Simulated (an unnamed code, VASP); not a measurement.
Two plane-wave programs on La2Hf3C

```xyz
6
Lattice="3.1264 1.8050 3.9441 -3.1264 1.8050 3.9441 0.0000 -3.6100 3.9441" Properties=species:S:1:pos:R:3 pbc="T T T"
La    0.0000    0.0000    4.4960
La    0.0000    0.0000    7.3364
Hf    0.0000   -1.8050    1.9721
Hf    1.5632    0.9025    1.9721
Hf   -1.5632    0.9025    1.9721
C     0.0000    0.0000    0.0000
```

Alike in both runs: functional PBE; k mesh 6 × 6 × 6; occupations gaussian, width 0.1 eV; no spin polarisation.

The unnamed code relaxed the structure, and its values are those at the end. VASP's run is a single point on that final structure, the one shown.

|  | VASP | unnamed code |
| --- | --- | --- |
| version | VASP 6.6.1 | unnamed code |
| potentials or method | VASP PAW PBE potentials, release 64 (La, Hf_pv, C) | scalar-relativistic, plane waves, PAW |
| plane-wave cutoff (eV) | 520 | 420 |
| valence electrons in the cell | 56 | 104 |

|  | VASP | unnamed code | unnamed code less VASP |
| --- | --- | --- | --- |
| gap on the k mesh at the Fermi level (eV) | none | none | - |
| pressure (GPa) | -0.3 | 0.0 | +0.31 |

A gap of «none» marks a metal or a gap that the smearing closes. VASP's potentials hold 56 valence electrons a cell and the unnamed code's 104, so a difference there can come from the potentials and not from the codes.

Neither program's run includes spin-orbit coupling.

Run times:

|  | unnamed code | VASP |
| --- | --- | --- |
| wall time | 9.8 min | not given |
| run on | 1 thread | 1 core |
| processor | Intel Xeon at 2.5 GHz (Skylake/Cascade Lake) | virtual AMD Turin |
| launch command | `dft run input.yaml --threads 1 --pin off --max-ram 2560MiB --backend cpu --events-out ev --progress --plain --runs-dir out` | `mpirun -np 1 vasp_std > vasp.out` |

Each time is that of a single run on a host shared with other jobs, which can slow it. The unnamed code's time covers its whole relaxation, of 15 steps. The unnamed code was a development build. These times show the scale of the cost.
